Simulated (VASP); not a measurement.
# CdH2O2 (P-3m1) in VASP: further runs

CdH2O2 is run at these levels: PBEsol; tasks: single point.

Everything below comes from runs of VASP 6.6.1. Logs are shortened: lines on timing, memory, paths and dates and some standing lists are left out, and cuts for length are marked.

## (1) The cell of the first run

It takes space group P-3m1 (No. 164, trigonal). Conventional cell: a = 3.502 Å, b = 3.502 Å, c = 4.569 Å, α = 90.00°, β = 90.00°, γ = 120.00°. Within 3.0 Å of Cd (site symmetry -3m) lie 6 O at 2.30 Å and 6 H at 2.89 Å. Within 1.3 Å of H (site symmetry 3m) lie 1 O at 0.97 Å. O (site symmetry 3m) has 1 H at 0.97 Å within 1.3 Å.

## (2) Single point, PBEsol

Input file INCAR:

```
SYSTEM = CdH2O2
ALGO = Normal
EDIFF = 1E-6
ENCUT = 700
GGA = PS
GGA_COMPAT = .False.
ISIF = 2
ISMEAR = -1
LASPH = .True.
LCHARG = .False.
LREAL = .False.
LWAVE = .False.
NBANDS = 25
NELM = 120
PREC = Accurate
SIGMA = 0.2
```

Input file KPOINTS:

```
k-points
0
Gamma
  6 6 4
  0 0 0
```

Input file POSCAR:

```
CdH2O2
1.0
    3.5019706991      0.0000000000      0.0000000000
   -1.7509853495      3.0327955887      0.0000000000
    0.0000000000      0.0000000000      4.5691751517
Cd H O
1 2 2
Direct
    0.0000000000      0.0000000000      0.0000000000
    0.6666666667      0.3333333333      0.5468707629
    0.3333333333      0.6666666667      0.4531292371
    0.6666666667      0.3333333333      0.7582065004
    0.3333333333      0.6666666667      0.2417934996
```

Potentials or basis: VASP PAW PBE potentials, release 64 (Cd_sv_GW, H, O).

On the command line:

```
$ cat potpaw_PBE.64/Cd_sv_GW/POTCAR potpaw_PBE.64/H/POTCAR potpaw_PBE.64/O/POTCAR > POTCAR
$ mpirun -np 1 vasp_std > vasp.out
```

OUTCAR:

```text
SYSTEM = CdH2O2
   EDIFF = 1E-6
   ENCUT = 700
   GGA = PS
   ISIF = 2
   ISMEAR = -1
   LASPH = .True.
   LREAL = .False.
   NELM = 120
   PREC = Accurate

 ion  position               nearest neighbor table
   1  0.000  0.000  0.000-   4 2.30   5 2.30   5 2.30   4 2.30   4 2.30   5 2.30
   2  0.667  0.333  0.547-   4 0.97
   3  0.333  0.667  0.453-   5 0.97
   4  0.667  0.333  0.758-   2 0.97   1 2.30   1 2.30   1 2.30
   5  0.333  0.667  0.242-   3 0.97   1 2.30   1 2.30   1 2.30

  LATTYP: Found a hexagonal cell.
 ALAT       =     3.5019706991
 C/A-ratio  =     1.3047439697

  Lattice vectors:

 A1 = (   3.5019706991,   0.0000000000,   0.0000000000)
 A2 = (  -1.7509853495,   3.0327955887,   0.0000000000)
 A3 = (   0.0000000000,   0.0000000000,   4.5691751517)

Analysis of symmetry for initial positions (statically):
=====================================================================
 Subroutine PRICEL returns:
 Original cell was already a primitive cell.

 Routine SETGRP: Setting up the symmetry group for a
 hexagonal supercell.

 Subroutine GETGRP returns: Found 12 space group operations
 (whereof 12 operations were pure point group operations)
 out of a pool of 24 trial point group operations.

The static configuration has the point symmetry D_3d.

Analysis of symmetry for dynamics (positions and initial velocities):
=====================================================================
 Subroutine PRICEL returns:
 Original cell was already a primitive cell.

 Routine SETGRP: Setting up the symmetry group for a
 hexagonal supercell.

 Subroutine GETGRP returns: Found 12 space group operations
 (whereof 12 operations were pure point group operations)
 out of a pool of 24 trial point group operations.

The dynamic configuration has the point symmetry D_3d.

 Subroutine INISYM returns: Found 12 space group operations
 (whereof 12 operations are pure point group operations),
 and found     1 'primitive' translations

----------------------------------------------------------------------------------------

                                     Primitive cell

  volume of cell :      48.5281

  direct lattice vectors                    reciprocal lattice vectors
     3.501970699  0.000000000  0.000000000     0.285553503  0.164864392  0.000000000
    -1.750985350  3.032795589  0.000000000     0.000000000  0.329728783  0.000000000
     0.000000000  0.000000000  4.569175152     0.000000000  0.000000000  0.218857883

  length of vectors
     3.501970699  3.501970699  4.569175152     0.329728783  0.329728783  0.218857883

  position of ions in fractional coordinates (direct lattice)
     0.000000000  0.000000000  0.000000000
     0.666666667  0.333333333  0.546870763
     0.333333333  0.666666667  0.453129237
     0.666666667  0.333333333  0.758206500
     0.333333333  0.666666667  0.241793500

  ion indices of the primitive-cell ions
   primitive index   ion index
                 1           1
                 2           2
                 3           3
                 4           4
                 5           5

----------------------------------------------------------------------------------------

 KPOINTS: k-points

Automatic generation of k-mesh.
 Grid dimensions read from file:
 generate k-points for:    6    6    4

 Generating k-lattice:

  Cartesian coordinates                     Fractional coordinates (reciprocal lattice)
     0.047592250  0.027477399  0.000000000     0.166666667  0.000000000  0.000000000
     0.000000000  0.054954797  0.000000000     0.000000000  0.166666667  0.000000000
     0.000000000  0.000000000  0.054714471     0.000000000  0.000000000  0.250000000

  Length of vectors
     0.054954797  0.054954797  0.054714471

  Shift w.r.t. Gamma in fractional coordinates (k-lattice)
     0.000000000  0.000000000  0.000000000

 Subroutine IBZKPT returns following result:
 ===========================================

 Found     24 irreducible k-points:

 Following reciprocal coordinates:
            Coordinates               Weight
  0.000000  0.000000  0.000000      1.000000
  0.166667  0.000000  0.000000      6.000000
  0.333333  0.000000  0.000000      6.000000
  0.500000 -0.000000  0.000000      3.000000
  0.166667  0.166667  0.000000      6.000000
  0.333333  0.166667  0.000000     12.000000
[... 16 lines left out ...]
  0.333333  0.166667  0.500000     12.000000
  0.333333  0.333333  0.500000      2.000000
   k-points           NKPTS =     24   k-points in BZ     NKDIM =     24   number of bands    NBANDS=     25
   number of dos      NEDOS =    301   number of ions     NIONS =      5
   total plane-waves  NPLWV =  36000
   dimension x,y,z NGX =    30 NGY =   30 NGZ =   40
   dimension x,y,z NGXF=    60 NGYF=   60 NGZF=   80
   ions per type =               1   2   2
   NGX,Y,Z   is equivalent  to a cutoff of  14.24, 14.24, 14.55 a.u.
   NGXF,Y,Z  is equivalent  to a cutoff of  28.48, 28.48, 29.11 a.u.
 SYSTEM =  CdH2O2
   PREC   = accura    normal or accurate (medium, high low for compatibility)
   ISTART =      0    job   : 0-new  1-cont  2-samecut
   ICHARG =      2    charge: 1-file 2-atom 10-const
   ISPIN  =      1    spin polarized calculation?
   LNONCOLLINEAR =      F non collinear calculations
   LSORBIT =      F    spin-orbit coupling
   LASPH  =      T    aspherical Exc in radial PAW
   ENCUT  =  700.0 eV  51.45 Ry    7.17 a.u.   7.55  7.55  9.86*2*pi/ulx,y,z
   NELM   =    120;   NELMIN=  2; NELMDL= -5     # of ELM steps
   EDIFF  = 0.1E-05   stopping-criterion for ELM
   LREAL  =      F    real-space projection
   EDIFFG = 0.1E-04   stopping-criterion for IOM
   NSW    =      0    number of steps for IOM
   IBRION =     -1    ionic relax: 0-MD 1-quasi-New 2-CG
   NFREE  =      0    steps in history (QN), initial steepest desc. (CG)
   ISIF   =      2    stress and relaxation
   ISYM   =      2    0-nonsym 1-usesym 2-fastsym
   POTIM  = 0.5000    time-step for ionic-motion
   TEBEG  =    0.0;   TEEND  =   0.0 temperature during run
   PSTRESS=    0.0 pullay stress
   NELECT =      34.0000    total number of electrons
   NUPDOWN=      -1.0000    fix difference up-down
   EMIN   =  10.00;   EMAX   =-10.00  energy-range for DOS
   EFERMI =   0.00;   METHOD = LEGACY
   ISMEAR =    -1;   SIGMA  =   0.20  broadening in eV -4-tet -1-fermi 0-gaus
   EFERMI_NEDOS =   21; number of points for ismear=-14 and -15
   IALGO  =     38    algorithm
   IMIX   =      4    mixing-type and parameters
     AMIX     =   0.40;   BMIX     =  1.00
     AMIX_MAG =   1.60;   BMIX_MAG =  1.00
  volume/ion in A,a.u.               =       9.71        65.50
  Fermi-wavevector in a.u.,A,eV,Ry     =   1.454019  2.747697 28.765033  2.114170
  Thomas-Fermi vector in A             =   2.571218
   LORBIT       =      0    0 simple, 1 ext, 2 COOP (PROOUT), +10 PAW based schemes
   GGA     = PS    functional components
   LHFCALC =     F    Hartree Fock is set to
   AEXX    =    0.0000 exact exchange contribution
   IVDW    =     0    specifies the selected vdW correction
   LEPSILON=     F    determine dielectric tensor
   LRPA    =     F    only Hartree local field effects (RPA)
 non-spin polarized calculation
  energy-cutoff  :      700.00
  volume of cell :       48.53
 maximum number of plane-waves:      2065
   NGX = 15   NGY = 15   NGZ = 19

 number of electron      34.0000001 magnetization

 Free energy of the ion-electron system (eV)
  ---------------------------------------------------
  ext. energy  EPLUGINS =         0.00000000
  ---------------------------------------------------
  free energy    TOTEN  =       -23.60141052 eV

  energy without entropy =      -23.59858563  energy(sigma->0) =      -23.59999807

 E-fermi :   2.7984     XC(G=0): -10.4705

 val. band max:        1.6411200478   @ k =   0.5000  -0.0000   0.0000
 cond. band min:       3.2764035367   @ k =   0.0000   0.0000   0.0000
 fundamental gap:      1.6352834889
 Fermi energy:         2.7984233890

 k-point     1 :       0.0000    0.0000    0.0000
  band No.  band energies     occupation
      1     -97.9406      2.00000
      2     -59.0984      2.00000
      3     -59.0409      2.00000
      4     -59.0409      2.00000
      5     -17.0000      2.00000
      6     -15.8926      2.00000
[... 17 lines left out ...]
     24      16.5442      0.00000
     25      18.8652      0.00000

 k-point     2 :       0.1667    0.0000    0.0000
  band No.  band energies     occupation
      1     -97.9405      2.00000
      2     -59.0982      2.00000
      3     -59.0425      2.00000
      4     -59.0413      2.00000
      5     -16.8894      2.00000
      6     -15.9408      2.00000
[... 17 lines left out ...]
     24      16.8458      0.00000
     25      17.8621      0.00000

 k-point     3 :       0.3333    0.0000    0.0000
  band No.  band energies     occupation
      1     -97.9404      2.00000
      2     -59.0979      2.00000
      3     -59.0457      2.00000
      4     -59.0421      2.00000
      5     -16.6273      2.00000
      6     -16.0703      2.00000
[... 17 lines left out ...]
     24      15.2990      0.00000
     25      16.5707      0.00000

 k-point     4 :       0.5000   -0.0000    0.0000
  band No.  band energies     occupation
      1     -97.9403      2.00000
      2     -59.0977      2.00000
      3     -59.0473      2.00000
      4     -59.0425      2.00000
      5     -16.4252      2.00000
      6     -16.2019      2.00000
[... 17 lines left out ...]
     24      15.1968      0.00000
     25      16.4525      0.00000
[... 477 lines left out ...]
 k-point    22 :       0.1667    0.1667    0.5000
  band No.  band energies     occupation
      1     -97.9404      2.00000
      2     -59.0980      2.00000
      3     -59.0446      2.00000
      4     -59.0422      2.00000
      5     -16.5092      2.00000
      6     -16.2243      2.00000
[... 17 lines left out ...]
     24      15.4804      0.00000
     25      17.3994      0.00000

 k-point    23 :       0.3333    0.1667    0.5000
  band No.  band energies     occupation
      1     -97.9403      2.00000
      2     -59.0977      2.00000
      3     -59.0465      2.00000
      4     -59.0433      2.00000
      5     -16.4004      2.00000
      6     -16.2055      2.00000
[... 17 lines left out ...]
     24      16.6859      0.00000
     25      17.5812      0.00000

 k-point    24 :       0.3333    0.3333    0.5000
  band No.  band energies     occupation
      1     -97.9403      2.00000
      2     -59.0976      2.00000
      3     -59.0454      2.00000
      4     -59.0454      2.00000
      5     -16.2833      2.00000
      6     -16.2833      2.00000
[... 17 lines left out ...]
     24      18.2965      0.00000
     25      18.6141      0.00000

------------------------ aborting loop because EDIFF is reached ----------------------------------------

  FORCE on cell =-STRESS in cart. coord.  units (eV):
  Direction    XX          YY          ZZ          XY          YZ          ZX
  --------------------------------------------------------------------------------------
  -------------------------------------------------------------------------------------
  Total       -0.0946778     -0.0946778      1.2755278     -0.0000000      0.0000000      0.0000000
  in kB       -3.1258284     -3.1258284     42.1121167     -0.0000000      0.0000000      0.0000000
  external PRESSURE =      11.9534866 kB  Pullay stress =       0.0000000 kB

 VOLUME and BASIS-vectors are now :
 -----------------------------------------------------------------------------
  energy-cutoff  :      700.00
  volume of cell :       48.53
      direct lattice vectors                 reciprocal lattice vectors
     3.501970699  0.000000000  0.000000000     0.285553503  0.164864392  0.000000000
    -1.750985350  3.032795589  0.000000000     0.000000000  0.329728783  0.000000000
     0.000000000  0.000000000  4.569175152     0.000000000  0.000000000  0.218857883

 POSITION                                       TOTAL-FORCE (eV/Angst)
 -----------------------------------------------------------------------------------
      0.00000      0.00000      0.00000         0.000000      0.000000     -0.000000
      1.75099      1.01093      2.49875         0.000000     -0.000000     -0.722646
     -0.00000      2.02186      2.07043         0.000000      0.000000      0.722646
      1.75099      1.01093      3.46438        -0.000000     -0.000000      0.768380
     -0.00000      2.02186      1.10480         0.000000      0.000000     -0.768380
 -----------------------------------------------------------------------------------
    total drift:                                0.000000     -0.000000      0.000000

  FREE ENERGIE OF THE ION-ELECTRON SYSTEM (eV)
  ---------------------------------------------------
  free  energy   TOTEN  =       -23.6014105181 eV

  energy  without entropy=      -23.5985856319  energy(sigma->0) =      -23.59999807
```

Run time: 79 s. Hardware: 1 thread of AMD EPYC 7R43 (Zen 3), shared host; peak memory 0.18 GiB.

Results:

* Free energy: -23.6014 eV
* Pressure: 1.2 GPa
* Largest force: 0.768 eV/Å
* Band gap on the k mesh: 1.64 eV (least direct gap 2.01 eV)

Forces on the atoms (eV/Å):
```
Cd   0.000  0.000  0.000
H    0.000  0.000 -0.723
H    0.000  0.000  0.723
O    0.000  0.000  0.768
O    0.000  0.000 -0.768
```

Stress tensor (GPa, compression positive):
```
-0.31  0.00  0.00
 0.00 -0.31  0.00
 0.00  0.00  4.21
```

Caveat: the PAW data sets were made with another functional, which shifts forces and pressure a little. A k mesh can miss the band edges.

## (3) Single point, PBEsol

Input file INCAR:

```
SYSTEM = CdH2O2
  PREC = Accurate
  ENCUT = 700
  EDIFF = 1E-6
  ISMEAR = 0
  SIGMA = 0.01
  LREAL = .FALSE.
  LASPH = .TRUE.
  NELM = 120
  ALGO = Normal
  ISIF = 2
  LWAVE = .FALSE.
  LCHARG = .FALSE.
  GGA = PS
  NBANDS = 25
  GGA_COMPAT = .FALSE.
```

Input file KPOINTS:

```
Automatic mesh
0
Gamma
  6 6 4
  0 0 0.5
```

POSCAR is that of step 2.

Potentials or basis: VASP PAW PBE potentials, release 64 (Cd_sv_GW, H, O).

On the command line:

```
$ cat potpaw_PBE.64/Cd_sv_GW/POTCAR potpaw_PBE.64/H/POTCAR potpaw_PBE.64/O/POTCAR > POTCAR
$ mpirun -np 1 vasp_std > vasp.out
```

Wall time 44 s (1 thread of AMD EPYC 7R13 (Zen 3), shared host); peak memory 0.18 GiB.

The run converged. Its results:

* Free energy: -23.6009 eV
* Pressure: 1.2 GPa
* Largest force: 0.767 eV/Å
* Band gap on the k mesh: 1.92 eV (least direct gap 2.19 eV)

Forces on the atoms (eV/Å):
```
Cd   0.000  0.000  0.000
H    0.000  0.000 -0.721
H    0.000  0.000  0.721
O    0.000  0.000  0.767
O    0.000  0.000 -0.767
```

Stress tensor (GPa, compression positive):
```
-0.32  0.00  0.00
 0.00 -0.32  0.00
 0.00  0.00  4.20
```

Levels at points of the mesh, in eV from the valence-band top:
```tsv
k point	band 14	band 15	band 16	band 17	band 18	band 19	band 20	band 21
(0.00, 0.00, 0.12)	-1.13	-1.13	-0.27	-0.27	1.92	6.08	10.17	12.83
```

Caveat: the PAW data sets were made with another functional, which shifts forces and pressure a little; a shifted mesh leaves out Γ, where band edges can lie. A k mesh can miss the band edges.
